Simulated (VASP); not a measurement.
# AlN in VASP: further runs

The runs below take AlN through single point, with PBE.

Everything below comes from runs of VASP 6.6.1. Logs are shortened: lines on timing, memory, paths and dates and some standing lists are left out, and cuts for length are marked.

## (1) The cell of the first run

The cell holds a slab with vacuum, 2 atoms: a = 3.132 Å, b = 3.132 Å, c = 28.000 Å, α = 90.00°, β = 90.00°, γ = 120.00°.

## (2) Single point, PBE

Input file INCAR:

```
SYSTEM = AlN
  ALGO = Normal
  DIPOL = 0.5 0.5 0.500
  EDIFF = 1E-6
  ENCUT = 520
  GGA = PE
  GGA_COMPAT = .False.
  IDIPOL = 3
  ISIF = 2
  ISMEAR = 0
  LASPH = .True.
  LCHARG = .False.
  LDIPOL = .True.
  LREAL = .False.
  LWAVE = .False.
  NBANDS = 11
  NELM = 120
  NELMDL = -8
  PREC = Accurate
  SIGMA = 0.02
```

Input file KPOINTS:

```
k-points
0
Gamma
  9 9 1
  0 0 0
```

Input file POSCAR:

```
AlN
1.0
    3.1320000000      0.0000000000      0.0000000000
   -1.5660000000      2.7123915646      0.0000000000
    0.0000000000      0.0000000000     28.0000000000
Al N
1 1
Direct
    0.3333333333      0.6666666667      0.5051071429
    0.6666666667      0.3333333333      0.4948928571
```

Potentials or basis: VASP PAW PBE potentials, release 64 (Al, N).

Run with:

```bash
$ cat potpaw_PBE.64/Al/POTCAR potpaw_PBE.64/N/POTCAR > POTCAR
$ mpirun -np 1 vasp_std > vasp.out
```

OUTCAR:

```text
SYSTEM = AlN
   EDIFF = 1E-6
   ENCUT = 520
   GGA = PE
   ISIF = 2
   ISMEAR = 0
   LASPH = .True.
   LREAL = .False.
   NELM = 120
   NELMDL = -8
   PREC = Accurate

 ion  position               nearest neighbor table
   1  0.333  0.667  0.505-   2 1.83   2 1.83   2 1.83
   2  0.667  0.333  0.495-   1 1.83   1 1.83   1 1.83

  LATTYP: Found a hexagonal cell.
 ALAT       =     3.1320000000
 C/A-ratio  =     8.9399744572

  Lattice vectors:

 A1 = (   3.1320000000,   0.0000000000,   0.0000000000)
 A2 = (  -1.5660000000,   2.7123915646,   0.0000000000)
 A3 = (   0.0000000000,   0.0000000000,  28.0000000000)

Analysis of symmetry for initial positions (statically):
=====================================================================
 Subroutine PRICEL returns:
 Original cell was already a primitive cell.

 Routine SETGRP: Setting up the symmetry group for a
 hexagonal supercell.

 Subroutine GETGRP returns: Found  6 space group operations
 (whereof  6 operations were pure point group operations)
 out of a pool of 24 trial point group operations.

The static configuration has the point symmetry C_3v.

Analysis of symmetry for dynamics (positions and initial velocities):
=====================================================================
 Subroutine PRICEL returns:
 Original cell was already a primitive cell.

 Routine SETGRP: Setting up the symmetry group for a
 hexagonal supercell.

 Subroutine GETGRP returns: Found  6 space group operations
 (whereof  6 operations were pure point group operations)
 out of a pool of 24 trial point group operations.

The dynamic configuration has the point symmetry C_3v.

 Subroutine INISYM returns: Found  6 space group operations
 (whereof  6 operations are pure point group operations),
 and found     1 'primitive' translations

----------------------------------------------------------------------------------------

                                     Primitive cell

  volume of cell :     237.8659

  direct lattice vectors                    reciprocal lattice vectors
     3.132000000  0.000000000  0.000000000     0.319284802  0.184339166  0.000000000
    -1.566000000  2.712391565  0.000000000     0.000000000  0.368678333  0.000000000
     0.000000000  0.000000000 28.000000000     0.000000000  0.000000000  0.035714286

  length of vectors
     3.132000000  3.132000000 28.000000000     0.368678333  0.368678333  0.035714286
[... 80 lines left out ...]
   NUPDOWN=      -1.0000    fix difference up-down
   EMIN   =  10.00;   EMAX   =-10.00  energy-range for DOS
   EFERMI =   0.00;   METHOD = LEGACY
   ISMEAR =     0;   SIGMA  =   0.02  broadening in eV -4-tet -1-fermi 0-gaus
   EFERMI_NEDOS =   21; number of points for ismear=-14 and -15
   IALGO  =     38    algorithm
   IMIX   =      4    mixing-type and parameters
     AMIX     =   0.40;   BMIX     =  1.00
     AMIX_MAG =   1.60;   BMIX_MAG =  1.00
  volume/ion in A,a.u.               =     118.93       802.60
  Fermi-wavevector in a.u.,A,eV,Ry     =   0.528438  0.998603  3.799383  0.279247
  Thomas-Fermi vector in A             =   1.550069
   LORBIT       =      0    0 simple, 1 ext, 2 COOP (PROOUT), +10 PAW based schemes
   GGA     = PE    functional components
   LHFCALC =     F    Hartree Fock is set to
   AEXX    =    0.0000 exact exchange contribution
   IVDW    =     0    specifies the selected vdW correction
   LEPSILON=     F    determine dielectric tensor
   LRPA    =     F    only Hartree local field effects (RPA)
 non-spin polarized calculation
 Gauss-broadening in eV      SIGMA  =   0.02
  energy-cutoff  :      520.00
  volume of cell :      237.87
 maximum number of plane-waves:      6444
 NGX is ok and might be reduce to    24
   NGX = 11   NGY = 11   NGZ =105

 number of electron       7.9999999 magnetization

 dipolmoment           0.000000      0.000000     -0.092174 electrons x Angstroem

 Free energy of the ion-electron system (eV)
  ---------------------------------------------------
  ext. energy  EPLUGINS =         0.00000000
  ---------------------------------------------------
  free energy    TOTEN  =       -13.62829779 eV

  energy without entropy =      -13.62829779  energy(sigma->0) =      -13.62829779

 E-fermi :  -4.2962     XC(G=0):  -1.5310

 val. band max:       -4.4425321974   @ k =   0.3333   0.3333   0.0000
 cond. band min:      -2.0941576949   @ k =   0.0000   0.0000   0.0000
 fundamental gap:      2.3483745025
 Fermi energy:        -4.2962436933

 k-point     1 :       0.0000    0.0000    0.0000
  band No.  band energies     occupation
      1     -18.0315      2.00000
      2      -6.8314      2.00000
      3      -4.9665      2.00000
      4      -4.9665      2.00000
      5      -2.0942      0.00000
      6       0.0274      0.00000
      7       0.4703      0.00000
      8       1.2361      0.00000
      9       1.7327      0.00000
     10       2.3600      0.00000
     11       2.4102      0.00000
[... 141 lines left out ...]
 k-point    12 :       0.3333    0.3333    0.0000
  band No.  band energies     occupation
      1     -16.4809      2.00000
      2      -8.1509      2.00000
      3      -7.8935      2.00000
      4      -4.4425      2.00000
      5       0.6696      0.00000
      6       2.5456      0.00000
      7       4.6565      0.00000
      8       4.9856      0.00000
      9       5.9932      0.00000
     10       6.6706      0.00000
     11       6.6963      0.00000

------------------------ aborting loop because EDIFF is reached ----------------------------------------

 vacuum level on the upper side and lower side of the slab       (xc-potential included)        -0.973         0.954

  FORCE on cell =-STRESS in cart. coord.  units (eV):
  Direction    XX          YY          ZZ          XY          YZ          ZX
  --------------------------------------------------------------------------------------
  -------------------------------------------------------------------------------------
  Total       -0.5800154     -0.5800154     -0.4872974     -0.0000000      0.0000000     -0.0000000
  in kB       -3.9067709     -3.9067709     -3.2822565     -0.0000000      0.0000000     -0.0000000
  external PRESSURE =      -3.6985995 kB  Pullay stress =       0.0000000 kB

 VOLUME and BASIS-vectors are now :
 -----------------------------------------------------------------------------
  energy-cutoff  :      520.00
  volume of cell :      237.87
      direct lattice vectors                 reciprocal lattice vectors
     3.132000000  0.000000000  0.000000000     0.319284802  0.184339166  0.000000000
    -1.566000000  2.712391565  0.000000000     0.000000000  0.368678333  0.000000000
     0.000000000  0.000000000 28.000000000     0.000000000  0.000000000  0.035714286

 POSITION                                       TOTAL-FORCE (eV/Angst)
 -----------------------------------------------------------------------------------
     -0.00000      1.80826     14.14300        -0.000000      0.000000     -1.675580
      1.56600      0.90413     13.85700         0.000000     -0.000000      1.675580
 -----------------------------------------------------------------------------------
    total drift:                               -0.000000      0.000000     -0.000021

  FREE ENERGIE OF THE ION-ELECTRON SYSTEM (eV)
  ---------------------------------------------------
  free  energy   TOTEN  =       -13.6282977934 eV

  energy  without entropy=      -13.6282977934  energy(sigma->0) =      -13.62829779

 vacuum level on the upper side and lower side of the slab         0.025         1.990
```

Wall time 59 s (1 thread of Intel Xeon Platinum 8375C at 2.90GHz (Ice Lake), shared host); peak memory 0.33 GiB.

What came out:

| Property | Result |
| --- | --- |
| Free energy | -13.6283 eV |
| Largest force | 1.676 eV/Å |
| Band gap on the k mesh | 2.35 eV (least direct gap 2.87 eV) |

Forces on the atoms (eV/Å):
```
Al   0.000  0.000 -1.676
N    0.000  0.000  1.676
```

## (3) Single point, PBE

Input file INCAR:

```
PREC = Accurate ; ENCUT = 520
EDIFF = 1E-6 ; ISMEAR = 0
SIGMA = 0.02 ; LREAL = False
LASPH = True ; NELM = 120
ALGO = Normal ; ISIF = 2
LWAVE = False ; LCHARG = True
LDIPOL = True ; IDIPOL = 3
DIPOL = 0.5 0.5 0.500 ; GGA = PE
LELF = True ; LVHAR = True
LVACPOTAV = True ; NBANDS = 11
GGA_COMPAT = False ; NELMDL = -8
```

Input file KPOINTS:

```
regular mesh
0
Gamma
  9 9 1
```

Input file POSCAR:

```
AlN
1.0
    3.1320000000      0.0000000000      0.0000000000
   -1.5660000000      2.7123915646      0.0000000000
    0.0000000000      0.0000000000     28.0000000000
Al N
1 1
Direct
    0.3333333333      0.6666666667      0.5101964286
    0.6666666667      0.3333333333      0.4898035714
```

Potentials or basis: VASP PAW PBE potentials, release 64 (Al, N).

Run with:

```bash
$ cat potpaw_PBE.64/Al/POTCAR potpaw_PBE.64/N/POTCAR > POTCAR
$ mpirun -np 1 vasp_std > vasp.out
```

Wall time 74 s (1 thread of Intel Xeon Platinum 8375C at 2.90GHz (Ice Lake), shared host); peak memory 0.35 GiB.

The run converged. Its results:

| Quantity | Value |
| --- | --- |
| Free energy | -12.9065 eV |
| Largest force | 3.424 eV/Å |
| Band gap on the k mesh | 1.60 eV |

Forces on the atoms (eV/Å):
```
Al   0.000  0.000 -3.424
N    0.000  0.000  3.424
```

Levels at points of the mesh, in eV from the valence-band top:
```csv
k point,band 1,band 2,band 3,band 4,band 5,band 6,band 7,band 8,band 9
"(0.00, 0.00, 0.00)",-13.34,-2.84,0.00,0.00,1.60,4.00,4.52,5.43,6.49
```
